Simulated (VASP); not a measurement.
Wanted: the native input for a VASP 6.6.1 run.

| Property | Result |
| --- | --- |
| Task | single point |
| Functional | PBE |
| Potentials or basis | VASP PAW PBE potentials, release 64 (Al, N) |
| Cutoff | 600 eV |
| k mesh | 4 × 4 × 3 |
| Occupations | gaussian, width 0.2 eV |
| Spin | no spin polarisation |
| Dipole correction | no |
| Further INCAR settings | ALGO = Normal; EDIFF = 1e-06; NBANDS = 20 |

The structure of Al6N lies in POSCAR:

```
Al6N
1.0
    5.6256693212     -0.0000000032      0.0000000000
   -2.8128346578      4.8719725470      0.0000000000
    0.0000000000      0.0000000000      4.1669462673
Al N
6 1
Direct
    0.5000000000      0.0000000000      0.0000000000
    0.0000000000      0.5000000000      0.0000000000
    0.5000000000      0.5000000000      0.0000000000
    0.0000000000      0.0000000000      0.0000000000
    0.3333333333      0.6666666667      0.5001970922
    0.6666666667      0.3333333333      0.4998029078
    0.0000000000      0.0000000000      0.5000000000
```

The cell was generated, and may not be a known phase.

These files were run (other wordings do the same):

INCAR

```
SYSTEM = Al6N
  PREC = Accurate
  ENCUT = 600
  EDIFF = 1E-6
  ISMEAR = 0
  SIGMA = 0.2
  LREAL = .False.
  LASPH = .True.
  NELM = 120
  ALGO = Normal
  ISIF = 2
  LWAVE = .False.
  LCHARG = .False.
  GGA = PE
  NBANDS = 20
  GGA_COMPAT = .False.
```

KPOINTS

```
Automatic mesh
0
Gamma
  4 4 3
  0 0 0
```

Potentials or basis: VASP PAW PBE potentials, release 64 (Al, N).

Launch:

```bash
$ cat potpaw_PBE.64/Al/POTCAR potpaw_PBE.64/N/POTCAR > POTCAR
$ mpirun -np 1 vasp_std > vasp.out
```

It gave:

```yaml
Pressure: 0.2 GPa
Largest_force: 0.010 eV/Å
Band_gap_on_the_k_mesh: zero (an odd number of electrons rules out a gap without spin polarisation)
```

Caveat: the k points lie up to 0.50 Å⁻¹ apart, too coarse for converged energies and pressures of a metal.

It took 48 s on 1 thread of Intel Xeon 8481C (shared host), peak memory 0.26 GiB.
